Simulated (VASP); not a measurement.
# AlGa7As8 (F-43m) in VASP: relaxation of cell and atoms with PBEsol

Aim: the relaxation of cell and atoms of AlGa7As8 with PBEsol.

All numbers are computed with VASP 6.6.1; they aren't measurements. Logs are shortened: lines on timing, memory, paths and dates and some standing lists are left out, and cuts for length are marked.

## 1. The cell of the first run

It takes space group F-43m (No. 216, cubic). Conventional cell: a = 11.309 Å, b = 11.309 Å, c = 11.309 Å, α = 90.00°, β = 90.00°, γ = 90.00°. Within 3.2 Å of Al (site symmetry -43m) lie 4 As at 2.45 Å. Ga (site symmetry 2mm) has 4 As at 2.45 Å within 3.2 Å. Within 3.2 Å of Ga (site symmetry -43m) lie 4 As at 2.45 Å. Within 3.2 Å of As (site symmetry 3m) lie 1 Al at 2.45 Å and 3 Ga at 2.45 Å. Within 3.2 Å of As (site symmetry 3m) lie 4 Ga at 2.45 Å.

## 2. Relaxation of cell and atoms, PBEsol

INCAR reads:

```
ALGO = Normal
EDIFF = 1E-6
EDIFFG = -0.005
ENCUT = 600
GGA = PS
IBRION = 2
ISIF = 3
ISMEAR = 0
KPAR = 4
LASPH = T
LCHARG = F
LREAL = Auto
LWAVE = F
NELM = 60
NSW = 100
PREC = Accurate
SIGMA = 0.02
```

KPOINTS reads:

```
k-points
0
Gamma
  6 6 6
```

POSCAR reads:

```
AlGa7As8
1.0
   -5.6545875000      5.6545875000      0.0000000000
   -5.6545875000      0.0000000000      5.6545875000
    0.0000000000      5.6545875000      5.6545875000
Al Ga As
1 7 8
Direct
    0.0000000000      0.0000000000      0.0000000000
    0.5000000000      0.0000000000      0.0000000000
    0.0000000000      0.5000000000      0.0000000000
    0.0000000000      0.0000000000      0.5000000000
    0.5000000000      0.5000000000      0.0000000000
    0.5000000000      0.0000000000      0.5000000000
    0.0000000000      0.5000000000      0.5000000000
    0.5000000000      0.5000000000      0.5000000000
    0.8750000000      0.8750000000      0.3750000000
    0.3750000000      0.8750000000      0.3750000000
    0.8750000000      0.3750000000      0.3750000000
    0.8750000000      0.8750000000      0.8750000000
    0.3750000000      0.3750000000      0.3750000000
    0.3750000000      0.8750000000      0.8750000000
    0.8750000000      0.3750000000      0.8750000000
    0.3750000000      0.3750000000      0.8750000000
```

Potentials or basis: VASP PAW PBE potentials, release 64 (Al, Ga_d, As).

Started as:

```
$ cat potpaw_PBE.64/Al/POTCAR potpaw_PBE.64/Ga_d/POTCAR potpaw_PBE.64/As/POTCAR > POTCAR
$ mpirun -np 4 vasp_std > vasp.out
```

OUTCAR:

```text
EDIFF = 1E-6
   EDIFFG = -0.005
   ENCUT = 600
   GGA = PS
   IBRION = 2
   ISIF = 3
   ISMEAR = 0
   LASPH = T
   LREAL = Auto
   NELM = 60
   NSW = 100
   PREC = Accurate

 ion  position               nearest neighbor table
   1  0.000  0.000  0.000-   9 2.45  12 2.45  14 2.45  15 2.45
   2  0.500  0.000  0.000-  10 2.45  12 2.45  14 2.45  16 2.45
   3  0.000  0.500  0.000-  11 2.45  12 2.45  15 2.45  16 2.45
   4  0.000  0.000  0.500-   9 2.45  10 2.45  11 2.45  12 2.45
   5  0.500  0.500  0.000-  13 2.45  14 2.45  15 2.45  16 2.45
   6  0.500  0.000  0.500-   9 2.45  10 2.45  13 2.45  14 2.45
[... 8 lines left out ...]
  15  0.875  0.375  0.875-   1 2.45   3 2.45   5 2.45   7 2.45
  16  0.375  0.375  0.875-   2 2.45   3 2.45   5 2.45   8 2.45

  LATTYP: Found a face centered cubic cell.
 ALAT       =    11.3091750000

  Lattice vectors:

 A1 = (  -5.6545875000,   5.6545875000,   0.0000000000)
 A2 = (  -5.6545875000,   0.0000000000,   5.6545875000)
 A3 = (   0.0000000000,   5.6545875000,   5.6545875000)

Analysis of symmetry for initial positions (statically):
=====================================================================
 Subroutine PRICEL returns:
 Original cell was already a primitive cell.

 Routine SETGRP: Setting up the symmetry group for a
 face centered cubic supercell.

 Subroutine GETGRP returns: Found 24 space group operations
 (whereof 24 operations were pure point group operations)
 out of a pool of 48 trial point group operations.

The static configuration has the point symmetry T_d .

Analysis of symmetry for dynamics (positions and initial velocities):
=====================================================================
 Subroutine PRICEL returns:
 Original cell was already a primitive cell.

 Routine SETGRP: Setting up the symmetry group for a
 face centered cubic supercell.

 Subroutine GETGRP returns: Found 24 space group operations
 (whereof 24 operations were pure point group operations)
 out of a pool of 48 trial point group operations.

The dynamic configuration has the point symmetry T_d .

 Subroutine INISYM returns: Found 24 space group operations
 (whereof 24 operations are pure point group operations),
 and found     1 'primitive' translations

----------------------------------------------------------------------------------------

                                     Primitive cell

  volume of cell :     361.6036

  direct lattice vectors                    reciprocal lattice vectors
    -5.654587500  5.654587500  0.000000000    -0.088423780  0.088423780 -0.088423780
    -5.654587500  0.000000000  5.654587500    -0.088423780 -0.088423780  0.088423780
     0.000000000  5.654587500  5.654587500     0.088423780  0.088423780  0.088423780

  length of vectors
     7.996794332  7.996794332  7.996794332     0.153154479  0.153154479  0.153154479

  position of ions in fractional coordinates (direct lattice)
     0.000000000  0.000000000  0.000000000
     0.500000000  0.000000000  0.000000000
     0.000000000  0.500000000  0.000000000
     0.000000000  0.000000000  0.500000000
     0.500000000  0.500000000  0.000000000
     0.500000000  0.000000000  0.500000000
[... 8 lines left out ...]
     0.875000000  0.375000000  0.875000000
     0.375000000  0.375000000  0.875000000

  ion indices of the primitive-cell ions
   primitive index   ion index
                 1           1
                 2           2
                 3           3
                 4           4
                 5           5
                 6           6
[... 8 lines left out ...]
                15          15
                16          16

----------------------------------------------------------------------------------------

 KPOINTS: k-points

Automatic generation of k-mesh.
 Grid dimensions read from file:
 generate k-points for:    6    6    6

 Generating k-lattice:

  Cartesian coordinates                     Fractional coordinates (reciprocal lattice)
    -0.014737297  0.014737297 -0.014737297     0.166666667  0.000000000  0.000000000
    -0.014737297 -0.014737297  0.014737297     0.000000000  0.166666667  0.000000000
     0.014737297  0.014737297  0.014737297     0.000000000  0.000000000  0.166666667

  Length of vectors
     0.025525747  0.025525747  0.025525747

  Shift w.r.t. Gamma in fractional coordinates (k-lattice)
     0.000000000  0.000000000  0.000000000

 Subroutine IBZKPT returns following result:
 ===========================================

 Found     16 irreducible k-points:

 Following reciprocal coordinates:
            Coordinates               Weight
  0.000000  0.000000  0.000000      1.000000
  0.166667  0.000000  0.000000      8.000000
  0.333333  0.000000  0.000000      8.000000
  0.500000  0.000000  0.000000      4.000000
  0.166667  0.166667  0.000000      6.000000
  0.333333  0.166667  0.000000     24.000000
[... 8 lines left out ...]
 -0.333333  0.333333  0.166667     24.000000
 -0.333333  0.500000  0.166667     12.000000
   k-points           NKPTS =     16   k-points in BZ     NKDIM =     16   number of bands    NBANDS=     80
   number of dos      NEDOS =    301   number of ions     NIONS =     16
   total plane-waves  NPLWV = 262144
   dimension x,y,z NGX =    64 NGY =   64 NGZ =   64
   dimension x,y,z NGXF=   128 NGYF=  128 NGZF=  128
   ions per type =               1   7   8
   NGX,Y,Z   is equivalent  to a cutoff of  13.31, 13.31, 13.31 a.u.
   NGXF,Y,Z  is equivalent  to a cutoff of  26.61, 26.61, 26.61 a.u.
 SYSTEM =  unknown system
   PREC   = accura    normal or accurate (medium, high low for compatibility)
   ISTART =      0    job   : 0-new  1-cont  2-samecut
   ICHARG =      2    charge: 1-file 2-atom 10-const
   ISPIN  =      1    spin polarized calculation?
   LNONCOLLINEAR =      F non collinear calculations
   LSORBIT =      F    spin-orbit coupling
   LASPH  =      T    aspherical Exc in radial PAW
   ENCUT  =  600.0 eV  44.10 Ry    6.64 a.u.  15.97 15.97 15.97*2*pi/ulx,y,z
   NELM   =     60;   NELMIN=  2; NELMDL= -5     # of ELM steps
   EDIFF  = 0.1E-05   stopping-criterion for ELM
   LREAL  =      T    real-space projection
   EDIFFG = -.5E-02   stopping-criterion for IOM
   NSW    =    100    number of steps for IOM
   IBRION =      2    ionic relax: 0-MD 1-quasi-New 2-CG
   NFREE  =      1    steps in history (QN), initial steepest desc. (CG)
   ISIF   =      3    stress and relaxation
   ISYM   =      2    0-nonsym 1-usesym 2-fastsym
   POTIM  = 0.5000    time-step for ionic-motion
   TEBEG  =    0.0;   TEEND  =   0.0 temperature during run
   PSTRESS=    0.0 pullay stress
   NELECT =     134.0000    total number of electrons
   NUPDOWN=      -1.0000    fix difference up-down
   EMIN   =  10.00;   EMAX   =-10.00  energy-range for DOS
   EFERMI =   0.00;   METHOD = LEGACY
   ISMEAR =     0;   SIGMA  =   0.02  broadening in eV -4-tet -1-fermi 0-gaus
   EFERMI_NEDOS =   21; number of points for ismear=-14 and -15
   IALGO  =     38    algorithm
   IMIX   =      4    mixing-type and parameters
     AMIX     =   0.40;   BMIX     =  1.00
     AMIX_MAG =   1.60;   BMIX_MAG =  1.00
  volume/ion in A,a.u.               =      22.60       152.51
  Fermi-wavevector in a.u.,A,eV,Ry     =   1.175887  2.222104 18.812907  1.382710
  Thomas-Fermi vector in A             =   2.312260
   LORBIT       =      0    0 simple, 1 ext, 2 COOP (PROOUT), +10 PAW based schemes
   GGA     = PS    functional components
   LHFCALC =     F    Hartree Fock is set to
   AEXX    =    0.0000 exact exchange contribution
   IVDW    =     0    specifies the selected vdW correction
   LEPSILON=     F    determine dielectric tensor
   LRPA    =     F    only Hartree local field effects (RPA)
 conjugate gradient relaxation of ions
 non-spin polarized calculation
 Gauss-broadening in eV      SIGMA  =   0.02
  energy-cutoff  :      600.00
  volume of cell :      361.60
 maximum number of plane-waves:     12150
   NGX = 31   NGY = 31   NGZ = 31

--------------------------------------- Ionic step        1  -------------------------------------------

 number of electron     134.0000074 magnetization

 Free energy of the ion-electron system (eV)
  ---------------------------------------------------
  ext. energy  EPLUGINS =         0.00000000
  ---------------------------------------------------
  free energy    TOTEN  =       -73.69130308 eV

  energy without entropy =      -73.69130308  energy(sigma->0) =      -73.69130308

------------------------ aborting loop because EDIFF is reached ----------------------------------------

  FORCE on cell =-STRESS in cart. coord.  units (eV):
  Direction    XX          YY          ZZ          XY          YZ          ZX
  --------------------------------------------------------------------------------------
  -------------------------------------------------------------------------------------
  Total        0.9129406      0.9129406      0.9129406      0.0000000      0.0000000     -0.0000000
  in kB        4.0450166      4.0450166      4.0450166      0.0000000      0.0000000     -0.0000000
  external PRESSURE =       4.0450166 kB  Pullay stress =       0.0000000 kB
[... 285 lines left out ...]
  energy  without entropy=      -73.6941850996  energy(sigma->0) =      -73.69418510

--------------------------------------- Ionic step        7  -------------------------------------------

 number of electron     134.0000072 magnetization

 Free energy of the ion-electron system (eV)
  ---------------------------------------------------
  ext. energy  EPLUGINS =         0.00000000
  ---------------------------------------------------
  free energy    TOTEN  =       -73.69421931 eV

  energy without entropy =      -73.69421931  energy(sigma->0) =      -73.69421931

 E-fermi :   3.8361     XC(G=0):  -9.6754

 val. band max:        3.7446525668   @ k =   0.0000   0.0000   0.0000
 cond. band min:       4.2835636642   @ k =   0.0000   0.0000   0.0000
 fundamental gap:      0.5389110974
 Fermi energy:         3.8361396510

 k-point     1 :       0.0000    0.0000    0.0000
  band No.  band energies     occupation
      1     -11.0657      2.00000
      2     -11.0657      2.00000
      3     -11.0657      2.00000
      4     -11.0445      2.00000
      5     -11.0208      2.00000
      6     -11.0208      2.00000
[... 1301 lines left out ...]
     78       7.7347      0.00000
     79       7.7777      0.00000
 [bands above 79 left out]

------------------------ aborting loop because EDIFF is reached ----------------------------------------

  FORCE on cell =-STRESS in cart. coord.  units (eV):
  Direction    XX          YY          ZZ          XY          YZ          ZX
  --------------------------------------------------------------------------------------
  -------------------------------------------------------------------------------------
  Total        0.0065136      0.0065136      0.0065136      0.0000000      0.0000000     -0.0000000
  in kB        0.0286926      0.0286926      0.0286926      0.0000000      0.0000000     -0.0000000
  external PRESSURE =       0.0286926 kB  Pullay stress =       0.0000000 kB
[... 31 lines left out ...]
  FREE ENERGIE OF THE ION-ELECTRON SYSTEM (eV)
  ---------------------------------------------------
  free  energy   TOTEN  =       -73.6942193077 eV

  energy  without entropy=      -73.6942193077  energy(sigma->0) =      -73.69421931

 reached required accuracy - stopping structural energy minimisation
```

It took 29 min on 4 MPI ranks of Oxide Virtual Turin-like, shared host; peak memory 0.88 GiB.

What came out:

* Free energy: -73.6942 eV
* Relaxed volume: 22.73 Å³/atom
* Relaxed cell: a = 8.012 Å, b = 8.012 Å, c = 8.012 Å, α = 60.00°, β = 60.00°, γ = 60.00°
* Space group after relaxing (to 0.1 Å): F-43m (No. 216)
* Energy gained by relaxing: 0.2 meV/atom
* Ionic steps: 7
* Pressure after relaxing: 0.0 GPa
* Band gap on the k mesh: 0.54 eV

The path:
| step | energy change (eV) | largest force (eV/Å) | pressure (GPa) | volume (Å³) |
| --- | --- | --- | --- | --- |
| 1 | 0.0000 | 0.0224 | 0.40 | 361.60 |
| 2 | -0.0025 | 0.0089 | -0.13 | 364.60 |
| 3 | -0.0029 | 0.0125 | -0.03 | 363.83 |
| 4 | -0.0029 | 0.0150 | 0.04 | 363.68 |
| 5 | -0.0029 | 0.0111 | -0.01 | 363.76 |
| 6 | -0.0029 | 0.0140 | 0.01 | 363.72 |
| 7 | -0.0029 | 0.0045 | 0.00 | 363.71 |

Final structure:
```yaml
crystal:
  lattice:
    - [-5.66556, 5.66556, 0.00000]
    - [-5.66556, 0.00000, 5.66556]
    - [0.00000, 5.66556, 5.66556]
  atoms:
    - { symbol: Al, position: [0.00000, 0.00000, 0.00000] }
    - { symbol: Ga, position: [0.50012, 0.99988, 0.99988] }
    - { symbol: Ga, position: [0.99988, 0.50012, 0.99988] }
    - { symbol: Ga, position: [0.99988, 0.99988, 0.50012] }
    - { symbol: Ga, position: [0.50012, 0.50012, 0.99988] }
    - { symbol: Ga, position: [0.50012, 0.99988, 0.50012] }
    - { symbol: Ga, position: [0.99988, 0.50012, 0.50012] }
    - { symbol: Ga, position: [0.50000, 0.50000, 0.50000] }
    - { symbol: As, position: [0.87497, 0.87497, 0.37508] }
    - { symbol: As, position: [0.37500, 0.87499, 0.37500] }
    - { symbol: As, position: [0.87499, 0.37500, 0.37500] }
    - { symbol: As, position: [0.87497, 0.87497, 0.87497] }
    - { symbol: As, position: [0.37500, 0.37500, 0.37500] }
    - { symbol: As, position: [0.37508, 0.87497, 0.87497] }
    - { symbol: As, position: [0.87497, 0.37508, 0.87497] }
    - { symbol: As, position: [0.37500, 0.37500, 0.87499] }
```

Caveat: semilocal functionals underestimate gaps, and a narrow one can read as zero; the PAW data sets were made with another functional, which shifts forces and pressure a little.
